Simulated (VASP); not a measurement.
Wanted: the native input for a VASP 6.6.1 run.

- Task: single point
- Functional: PBE
- Dispersion: D3(BJ)
- Potentials or basis: VASP PAW PBE potentials, release 64 (Ta_pv, O)
- Cutoff: 520 eV
- k mesh: 9 × 9 × 1
- Occupations: gaussian, width 0.1 eV
- Spin: collinear spin
- Starting moments: [0.0, 0.0, 0.0, 2.0] μB
- Dipole correction: yes
- Further INCAR settings: ALGO = Normal; EDIFF = 1e-06; NBANDS = 26; NELMDL = -8

The structure of TaO3 lies in POSCAR:

```
TaO3
1.0
    3.0283507987      0.0000000000      0.0000000000
   -1.5141753994      2.6226287233      0.0000000000
    0.0000000000      0.0000000000     19.2525760668
Ta O
1 3
Direct
    0.0000000000      0.0000000000      0.2662650450
    0.3333333333      0.6666666667      0.3247656856
    0.6666666667      0.3333333333      0.2077644044
    0.7777777778      0.2222222222      0.4842248660
```

These files were run (other wordings do the same):

INCAR

```
SYSTEM = TaO3
ALGO = Normal
DIPOL = 0.5 0.5 0.321
EDIFF = 1E-6
ENCUT = 520
GGA = PE
GGA_COMPAT = .False.
IDIPOL = 3
ISIF = 2
ISMEAR = 0
ISPIN = 2
IVDW = 12
LASPH = .True.
LCHARG = .False.
LDIPOL = .True.
LMAXMIX = 4
LORBIT = 11
LREAL = .False.
LWAVE = .False.
MAGMOM = 0 0 0 2
NBANDS = 26
NELM = 200
NELMDL = -8
PREC = Accurate
SIGMA = 0.1
```

KPOINTS

```
k-points
0
Gamma
  9 9 1
  0 0 0
```

Potentials or basis: VASP PAW PBE potentials, release 64 (Ta_pv, O).

Command:

```bash
$ cat potpaw_PBE.64/Ta_pv/POTCAR potpaw_PBE.64/O/POTCAR > POTCAR
$ mpirun -np 1 vasp_std > vasp.out
```

It gave:

* Largest force: 0.336 eV/Å
* Net moment: 1.93 μB per cell
* Site moments: Ta -0.02; O +0.00, -0.00, +1.57 μB
* Valence electrons inside the program's atomic spheres: Ta 8.82; O 5.02, 5.03, 4.54
* Dispersion energy per atom: -0.120 eV

Run time: 13 min on 1 thread of Oxide Virtual Turin-like Processor, on a shared host, peak memory 0.4 GiB.
